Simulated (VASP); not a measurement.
# AlAs (F-43m) in VASP: further runs

Aim: see how the results for AlAs move with the level of theory and the settings. Levels: RPBE, PBEsol+D4. Tasks: single point.

Program: VASP 6.6.1. These are calculated values, not measurements. Logs are shortened: lines on timing, memory, paths and dates and some standing lists are left out, and cuts for length are marked.

## Step 1: The cell of the first run

The structure is cubic, space group F-43m (No. 216). The conventional cell has a = 5.661 Å, b = 5.661 Å, c = 5.661 Å, α = 90.00°, β = 90.00°, γ = 90.00°. Within 3.2 Å of As (site symmetry -43m) lie 4 Al at 2.45 Å. Al (site symmetry -43m) has 4 As at 2.45 Å within 3.2 Å.

## Step 2: Single point, RPBE

INCAR

```
SYSTEM = AlAs
ALGO = Normal
EDIFF = 1E-6
ENCUT = 500
GGA = RP
GGA_COMPAT = .False.
ISIF = 2
ISMEAR = 0
LASPH = .True.
LCHARG = .True.
LELF = .True.
LREAL = .False.
LVHAR = .True.
LWAVE = .False.
NBANDS = 11
NELM = 120
PREC = Accurate
SIGMA = 0.05
```

KPOINTS

```
k-points
0
Gamma
  8 8 8
  0 0 0
```

POSCAR

```
AlAs
1.0
    0.0000000000      2.8304000000      2.8304000000
    2.8304000000      0.0000000000      2.8304000000
    2.8304000000      2.8304000000      0.0000000000
As Al
1 1
Direct
    0.7500000000      0.7500000000      0.7500000000
    0.0000000000      0.0000000000      0.0000000000
```

Potentials or basis: VASP PAW PBE potentials, release 64 (As, Al).

On the command line:

```sh
$ cat potpaw_PBE.64/As/POTCAR potpaw_PBE.64/Al/POTCAR > POTCAR
$ mpirun -np 1 vasp_std > vasp.out
```

OUTCAR:

```text
SYSTEM = AlAs
   EDIFF = 1E-6
   ENCUT = 500
   GGA = RP
   ISIF = 2
   ISMEAR = 0
   LASPH = .True.
   LREAL = .False.
   NELM = 120
   PREC = Accurate

 ion  position               nearest neighbor table
   1  0.750  0.750  0.750-   2 2.45   2 2.45   2 2.45   2 2.45
   2  0.000  0.000  0.000-   1 2.45   1 2.45   1 2.45   1 2.45

  LATTYP: Found a face centered cubic cell.
 ALAT       =     5.6608000000

  Lattice vectors:

 A1 = (   0.0000000000,   2.8304000000,   2.8304000000)
 A2 = (   2.8304000000,   0.0000000000,   2.8304000000)
 A3 = (   2.8304000000,   2.8304000000,   0.0000000000)

Analysis of symmetry for initial positions (statically):
=====================================================================
 Subroutine PRICEL returns:
 Original cell was already a primitive cell.

 Routine SETGRP: Setting up the symmetry group for a
 face centered cubic supercell.

 Subroutine GETGRP returns: Found 24 space group operations
 (whereof 24 operations were pure point group operations)
 out of a pool of 48 trial point group operations.

The static configuration has the point symmetry T_d .

Analysis of symmetry for dynamics (positions and initial velocities):
=====================================================================
 Subroutine PRICEL returns:
 Original cell was already a primitive cell.

 Routine SETGRP: Setting up the symmetry group for a
 face centered cubic supercell.

 Subroutine GETGRP returns: Found 24 space group operations
 (whereof 24 operations were pure point group operations)
 out of a pool of 48 trial point group operations.

The dynamic configuration has the point symmetry T_d .

 Subroutine INISYM returns: Found 24 space group operations
 (whereof 24 operations are pure point group operations),
 and found     1 'primitive' translations

----------------------------------------------------------------------------------------

                                     Primitive cell

  volume of cell :      45.3496

  direct lattice vectors                    reciprocal lattice vectors
     0.000000000  2.830400000  2.830400000    -0.176653477  0.176653477  0.176653477
     2.830400000  0.000000000  2.830400000     0.176653477 -0.176653477  0.176653477
     2.830400000  2.830400000  0.000000000     0.176653477  0.176653477 -0.176653477

  length of vectors
     4.002790067  4.002790067  4.002790067     0.305972797  0.305972797  0.305972797

  position of ions in fractional coordinates (direct lattice)
     0.750000000  0.750000000  0.750000000
     0.000000000  0.000000000  0.000000000

  ion indices of the primitive-cell ions
   primitive index   ion index
                 1           1
                 2           2

----------------------------------------------------------------------------------------

 KPOINTS: k-points

Automatic generation of k-mesh.
 Grid dimensions read from file:
 generate k-points for:    8    8    8

 Generating k-lattice:

  Cartesian coordinates                     Fractional coordinates (reciprocal lattice)
    -0.022081685  0.022081685  0.022081685     0.125000000  0.000000000  0.000000000
     0.022081685 -0.022081685  0.022081685     0.000000000  0.125000000  0.000000000
     0.022081685  0.022081685 -0.022081685     0.000000000  0.000000000  0.125000000

  Length of vectors
     0.038246600  0.038246600  0.038246600

  Shift w.r.t. Gamma in fractional coordinates (k-lattice)
     0.000000000  0.000000000  0.000000000

 Subroutine IBZKPT returns following result:
 ===========================================

 Found     29 irreducible k-points:

 Following reciprocal coordinates:
            Coordinates               Weight
  0.000000  0.000000  0.000000      1.000000
  0.125000  0.000000  0.000000      8.000000
  0.250000  0.000000  0.000000      8.000000
  0.375000  0.000000  0.000000      8.000000
  0.500000  0.000000  0.000000      4.000000
  0.125000  0.125000  0.000000      6.000000
[... 16 lines left out ...]
  0.500000  0.250000  0.125000     48.000000
 -0.375000  0.250000  0.125000     24.000000
 [... further k-points ...]
   k-points           NKPTS =     29   k-points in BZ     NKDIM =     29   number of bands    NBANDS=     11
   number of dos      NEDOS =    301   number of ions     NIONS =      2
   total plane-waves  NPLWV =  27000
   dimension x,y,z NGX =    30 NGY =   30 NGZ =   30
   dimension x,y,z NGXF=    60 NGYF=   60 NGZF=   60
   ions per type =               1   1
   NGX,Y,Z   is equivalent  to a cutoff of  12.46, 12.46, 12.46 a.u.
   NGXF,Y,Z  is equivalent  to a cutoff of  24.92, 24.92, 24.92 a.u.
 SYSTEM =  AlAs
   PREC   = accura    normal or accurate (medium, high low for compatibility)
   ISTART =      0    job   : 0-new  1-cont  2-samecut
   ICHARG =      2    charge: 1-file 2-atom 10-const
   ISPIN  =      1    spin polarized calculation?
   LNONCOLLINEAR =      F non collinear calculations
   LSORBIT =      F    spin-orbit coupling
   LASPH  =      T    aspherical Exc in radial PAW
   ENCUT  =  500.0 eV  36.75 Ry    6.06 a.u.   7.30  7.30  7.30*2*pi/ulx,y,z
   NELM   =    120;   NELMIN=  2; NELMDL= -5     # of ELM steps
   EDIFF  = 0.1E-05   stopping-criterion for ELM
   LREAL  =      F    real-space projection
   EDIFFG = 0.1E-04   stopping-criterion for IOM
   NSW    =      0    number of steps for IOM
   IBRION =     -1    ionic relax: 0-MD 1-quasi-New 2-CG
   NFREE  =      0    steps in history (QN), initial steepest desc. (CG)
   ISIF   =      2    stress and relaxation
   ISYM   =      2    0-nonsym 1-usesym 2-fastsym
   POTIM  = 0.5000    time-step for ionic-motion
   TEBEG  =    0.0;   TEEND  =   0.0 temperature during run
   PSTRESS=    0.0 pullay stress
   NELECT =       8.0000    total number of electrons
   NUPDOWN=      -1.0000    fix difference up-down
   EMIN   =  10.00;   EMAX   =-10.00  energy-range for DOS
   EFERMI =   0.00;   METHOD = LEGACY
   ISMEAR =     0;   SIGMA  =   0.05  broadening in eV -4-tet -1-fermi 0-gaus
   EFERMI_NEDOS =   21; number of points for ismear=-14 and -15
   IALGO  =     38    algorithm
   IMIX   =      4    mixing-type and parameters
     AMIX     =   0.40;   BMIX     =  1.00
     AMIX_MAG =   1.60;   BMIX_MAG =  1.00
  volume/ion in A,a.u.               =      22.67       153.02
  Fermi-wavevector in a.u.,A,eV,Ry     =   0.918150  1.735052 11.469706  0.843000
  Thomas-Fermi vector in A             =   2.043199
   LORBIT       =      0    0 simple, 1 ext, 2 COOP (PROOUT), +10 PAW based schemes
   GGA     = RP    functional components
   LHFCALC =     F    Hartree Fock is set to
   AEXX    =    0.0000 exact exchange contribution
   IVDW    =     0    specifies the selected vdW correction
   LEPSILON=     F    determine dielectric tensor
   LRPA    =     F    only Hartree local field effects (RPA)
 non-spin polarized calculation
 Gauss-broadening in eV      SIGMA  =   0.05
  energy-cutoff  :      500.00
  volume of cell :       45.35
 maximum number of plane-waves:      1174
 NGX is ok and might be reduce to    30
   NGX = 15   NGY = 15   NGZ = 15

 number of electron       8.0000000 magnetization

 Free energy of the ion-electron system (eV)
  ---------------------------------------------------
  ext. energy  EPLUGINS =         0.00000000
  ---------------------------------------------------
  free energy    TOTEN  =        -8.78639855 eV

  energy without entropy =       -8.78639855  energy(sigma->0) =       -8.78639855

 E-fermi :   4.1837     XC(G=0):  -8.9208

 val. band max:        3.9759577128   @ k =   0.0000   0.0000   0.0000
 cond. band min:       5.4892348372   @ k =   0.5000   0.5000   0.0000
 fundamental gap:      1.5132771244
 Fermi energy:         4.1836531953

 k-point     1 :       0.0000    0.0000    0.0000
  band No.  band energies     occupation
      1      -7.8529      2.00000
      2       3.9760      2.00000
      3       3.9760      2.00000
      4       3.9760      2.00000
      5       6.1700      0.00000
      6       8.2921      0.00000
      7       8.2921      0.00000
      8       8.2921      0.00000
      9      12.9637      0.00000
     10      12.9637      0.00000
     11      13.0576      0.00000

 k-point     2 :       0.1250    0.0000    0.0000
  band No.  band energies     occupation
      1      -7.7000      2.00000
      2       2.5764      2.00000
      3       3.8156      2.00000
      4       3.8156      2.00000
      5       6.8785      0.00000
      6       8.5739      0.00000
      7       8.5739      0.00000
      8       8.7299      0.00000
      9      12.3845      0.00000
     10      12.3845      0.00000
     11      13.7558      0.00000

 k-point     3 :       0.2500    0.0000    0.0000
  band No.  band energies     occupation
      1      -7.2756      2.00000
      2       0.6232      2.00000
      3       3.4986      2.00000
      4       3.4986      2.00000
      5       6.6861      0.00000
      6       8.9155      0.00000
      7       8.9155      0.00000
      8      10.5216      0.00000
      9      12.2936      0.00000
     10      12.2936      0.00000
     11      13.5260      0.00000

 k-point     4 :       0.3750    0.0000    0.0000
  band No.  band energies     occupation
      1      -6.7264      2.00000
      2      -0.9250      2.00000
      3       3.2451      2.00000
      4       3.2451      2.00000
      5       6.3442      0.00000
      6       8.8013      0.00000
      7       8.8013      0.00000
      8      11.8097      0.00000
      9      13.5969      0.00000
     10      13.5969      0.00000
     11      13.8655      0.00000
[... 239 lines left out ...]
 k-point    22 :       0.3750    0.2500    0.1250
  band No.  band energies     occupation
      1      -6.9203      2.00000
      2       0.2466      2.00000
      3       2.0371      2.00000
      4       3.0058      2.00000
      5       7.6291      0.00000
      6       8.3266      0.00000
      7       9.3324      0.00000
      8      10.5453      0.00000
      9      12.1961      0.00000
     10      14.4648      0.00000
     11      16.1242      0.00000

 k-point    23 :       0.5000    0.2500    0.1250
  band No.  band energies     occupation
      1      -6.4257      2.00000
      2      -0.7708      2.00000
      3       1.4581      2.00000
      4       2.6257      2.00000
      5       7.7194      0.00000
      6       8.4998      0.00000
      7       9.8248      0.00000
      8      10.8841      0.00000
      9      13.3741      0.00000
     10      14.5967      0.00000
     11      16.2475      0.00000

 k-point    24 :      -0.3750    0.2500    0.1250
  band No.  band energies     occupation
      1      -6.1698      2.00000
      2      -1.2530      2.00000
      3       1.3095      2.00000
      4       2.4428      2.00000
      5       7.7083      0.00000
      6       8.2866      0.00000
      7      10.6949      0.00000
      8      11.6801      0.00000
      9      12.3969      0.00000
     10      15.0462      0.00000
     11      16.3730      0.00000

 [... further k-points ...]
[... 5 lines left out ...]
  --------------------------------------------------------------------------------------
  -------------------------------------------------------------------------------------
  Total        1.2088625      1.2088625      1.2088625      0.0000000      0.0000000     -0.0000000
  in kB       42.7084742     42.7084742     42.7084742      0.0000000      0.0000000     -0.0000000
  external PRESSURE =      42.7084742 kB  Pullay stress =       0.0000000 kB

 VOLUME and BASIS-vectors are now :
 -----------------------------------------------------------------------------
  energy-cutoff  :      500.00
  volume of cell :       45.35
      direct lattice vectors                 reciprocal lattice vectors
     0.000000000  2.830400000  2.830400000    -0.176653477  0.176653477  0.176653477
     2.830400000  0.000000000  2.830400000     0.176653477 -0.176653477  0.176653477
     2.830400000  2.830400000  0.000000000     0.176653477  0.176653477 -0.176653477

 POSITION                                       TOTAL-FORCE (eV/Angst)
 -----------------------------------------------------------------------------------
      4.24560      4.24560      4.24560        -0.000000     -0.000000      0.000000
      0.00000      0.00000      0.00000         0.000000      0.000000     -0.000000
 -----------------------------------------------------------------------------------
    total drift:                               -0.000000     -0.000000      0.000000

  FREE ENERGIE OF THE ION-ELECTRON SYSTEM (eV)
  ---------------------------------------------------
  free  energy   TOTEN  =        -8.7863985509 eV

  energy  without entropy=       -8.7863985509  energy(sigma->0) =       -8.78639855
```

Wall time 23 s (1 thread of AMD EPYC 7R43 (Zen 3), shared host); peak memory 0.13 GiB.

Results:

| Item | Value |
| --- | --- |
| Free energy | -8.7864 eV |
| Pressure | 4.3 GPa |
| Band gap on the k mesh | 1.51 eV, indirect (least direct gap 2.19 eV) |

Caveat: the PAW data sets were made with another functional, which shifts forces and pressure a little. A k mesh can miss the band edges.

## Step 3: Single point, PBEsol+D4

This run uses another cell than the first one, of 22.44 Å³/atom, 0.990 times its volume.

INCAR

```
PREC = Accurate
ENCUT = 500
EDIFF = 1E-6
ISMEAR = -1
SIGMA = 0.05
LREAL = F
LASPH = T
NELM = 120
ALGO = Normal
ISIF = 2
LWAVE = F
LCHARG = F
GGA = PS
IVDW = 13
NBANDS = 11
GGA_COMPAT = F
```

KPOINTS

```
Automatic mesh
0
Gamma
  8 8 8
```

POSCAR

```
AlAs
1.0
    0.0000000000      2.8207585592      2.8207585592
    2.8207585592      0.0000000000      2.8207585592
    2.8207585592      2.8207585592      0.0000000000
As Al
1 1
Direct
    0.7500000000      0.7500000000      0.7500000000
    0.0000000000      0.0000000000      0.0000000000
```

Potentials or basis: VASP PAW PBE potentials, release 64 (As, Al).

On the command line:

```sh
$ cat potpaw_PBE.64/As/POTCAR potpaw_PBE.64/Al/POTCAR > POTCAR
$ mpirun -np 1 vasp_std > vasp.out
```

Run time: 21 s. Hardware: 1 thread of AMD EPYC 7R43 (Zen 3), shared host; peak memory 0.13 GiB.

The run converged. Its results:

- Free energy: -10.4501 eV
- Pressure: 0.3 GPa
- Band gap on the k mesh: 1.30 eV, indirect (least direct gap 2.06 eV)
- Dispersion energy per atom: -0.195 eV

Levels at points of the mesh, in eV from the valence-band top:
| k point | band 1 | band 2 | band 3 | band 4 | band 5 | band 6 | band 7 | band 8 | band 9 |
| --- | --- | --- | --- | --- | --- | --- | --- | --- | --- |
| (0.00, 0.00, 0.00) | -11.95 | 0.00 | 0.00 | 0.00 | 2.06 | 4.28 | 4.28 | 4.28 | 8.77 |
| (0.50, 0.00, 0.00) | -10.49 | -5.65 | -0.83 | -0.83 | 2.12 | 4.64 | 4.64 | 7.60 | 11.15 |
| (0.50, 0.50, 0.00) | -9.93 | -5.48 | -2.21 | -2.21 | 1.30 | 2.22 | 10.36 | 10.36 | 11.78 |

Caveat: the PAW data sets were made with another functional, which shifts forces and pressure a little.
